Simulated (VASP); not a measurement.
A run of VASP 6.6.1:

The input INCAR:

```
PREC     = Accurate       # precision mode
ENCUT    = 520            # plane-wave cutoff, eV
EDIFF    = 1E-6           # SCF threshold, eV
ISMEAR   = 0              # smearing method
SIGMA    = 0.05           # smearing width, eV
LREAL    = F              # projectors in reciprocal space
LASPH    = T              # aspherical terms in the spheres
NELM     = 150            # most SCF steps
ALGO     = Normal         # electronic algorithm
ISIF     = 2              # what is computed and relaxed
LWAVE    = F              # write WAVECAR
LCHARG   = F              # write CHGCAR
ISPIN    = 2              # spin polarisation
MAGMOM   = 0 0 0 2 0 0 0 0 0 0 0 0 0 0 # initial moments
LORBIT   = 11             # projections on sites
LMAXMIX  = 4              # l up to which the mixer works
LDAU     = T              # DFT+U
LDAUTYPE = 2            
LDAUL    = -1 -1 2 -1 -1  # shell
LDAUU    = 0 0 6.2 0 0    # U, eV
LDAUJ    = 0 0 0 0 0    
LDAUPRINT= 1            
GGA      = PE             # functional
NBANDS   = 63             # bands
```

Contents of KPOINTS:

```
regular mesh
0
Gamma
  3 3 2
```

POSCAR

```
BaNa2NiP2O8
1.0
    5.2806000000      0.0000000000      0.0000000000
   -2.6403000000      4.5731337500      0.0000000000
    0.0000000000      0.0000000000      6.9591000000
Na Ba Ni P O
2 1 1 2 8
Direct
    0.3333333300      0.6666666700      0.1809220000
    0.6666666700      0.3333333300      0.8190780000
    0.0000000000      0.0000000000      0.5000000000
    0.0000000000      0.0000000000      0.0000000000
    0.3333333300      0.6666666700      0.7432070000
    0.6666666700      0.3333333300      0.2567930000
    0.3333333300      0.6666666700      0.5253630000
    0.6666666700      0.3333333300      0.4746370000
    0.8229305000      0.6458610000      0.1786850000
    0.8229305000      0.1770695000      0.1786850000
    0.3541390000      0.1770695000      0.1786850000
    0.1770695000      0.3541390000      0.8213150000
    0.1770695000      0.8229305000      0.8213150000
    0.6458610000      0.8229305000      0.8213150000
```

Potentials or basis: VASP PAW PBE potentials, release 64 (Na_pv, Ba_sv, Ni, P, O).

Run with:

```console
$ cat potpaw_PBE.64/Na_pv/POTCAR potpaw_PBE.64/Ba_sv/POTCAR potpaw_PBE.64/Ni/POTCAR potpaw_PBE.64/P/POTCAR potpaw_PBE.64/O/POTCAR > POTCAR
$ mpirun -np 1 vasp_std > vasp.out
```

Hardware: 1 thread of Intel Xeon 8481C, with other jobs on the host.

Q: How long does it take, and how much memory?

A: Run time: 3.9 min on 1 thread of Intel Xeon 8481C (shared host), peak memory 0.41 GiB. Counts: scf iterations 17, k points 6.
